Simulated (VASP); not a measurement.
**SnO: single point with PBEsol**

The system is SnO.

```
Sn O
1.0
     3.60442    0.00000    0.00000
     0.00000    3.60442    0.00000
     0.00000    0.00000    5.08043
Sn O
2 2
Direct
  0.00000 0.50000 0.24253
  0.50000 0.00000 0.75747
  0.00000 0.00000 0.00000
  0.50000 0.50000 0.00000
```

```json
{"Program": "VASP 6.6.1", "Task": "single point", "Functional": "PBEsol", "Potentials or basis": "VASP PAW PBE potentials, release 64 (Sn_d, O)", "Cutoff": "520 eV", "k mesh": "12 × 12 × 10", "Occupations": "gaussian, width 0.15 eV", "Spin": "no spin polarisation"}
```

```
Pressure               : 6.5 GPa
Largest force          : 0.036 eV/Å
Band gap on the k mesh : zero (bands 20 and 21 overlap by 0.70 eV)
```

Forces in eV/Å, atoms in the order of the input:
```
Sn   0.000  0.000 -0.036
Sn   0.000  0.000  0.036
O    0.000  0.000  0.000
O    0.000  0.000  0.000
```

Stress tensor (GPa, compression positive):
```
10.56  0.00  0.00
 0.00 10.56  0.00
 0.00  0.00 -1.64
```

Levels at points of the mesh, in eV from the Fermi level:
```csv
k point,band 17,band 18,band 19,band 20,band 21,band 22,band 23,band 24
"(0.00, 0.00, 0.00)",-3.93,-3.06,-3.06,0.27,2.59,4.01,4.77,4.77
"(0.50, 0.00, 0.00)",-5.04,-5.04,-3.38,-3.38,2.74,2.74,6.22,6.22
"(0.50, 0.50, 0.00)",-2.38,-2.38,-2.27,-2.27,-0.43,-0.43,3.72,3.72
"(0.00, 0.00, 0.50)",-3.47,-3.34,-3.08,-3.08,2.40,3.00,3.00,4.41
"(0.50, 0.00, 0.50)",-5.02,-5.02,-2.29,-2.29,1.96,1.96,5.80,5.80
"(0.50, 0.50, 0.50)",-2.92,-2.92,-2.38,-2.38,1.76,1.76,3.38,3.38
```

Run time: 2.1 min on 1 thread of Intel(R) Xeon(R) 6975P-C (Granite Rapids), on a shared host, peak memory 0.35 GiB.

Caveat: the stress differs along the axes, from -2 to 11 GPa; semilocal functionals underestimate gaps, and a narrow one can read as zero; the PAW data sets were made with another functional, which shifts forces and pressure a little; spin-orbit coupling is left out, which moves the levels of the heavy elements.
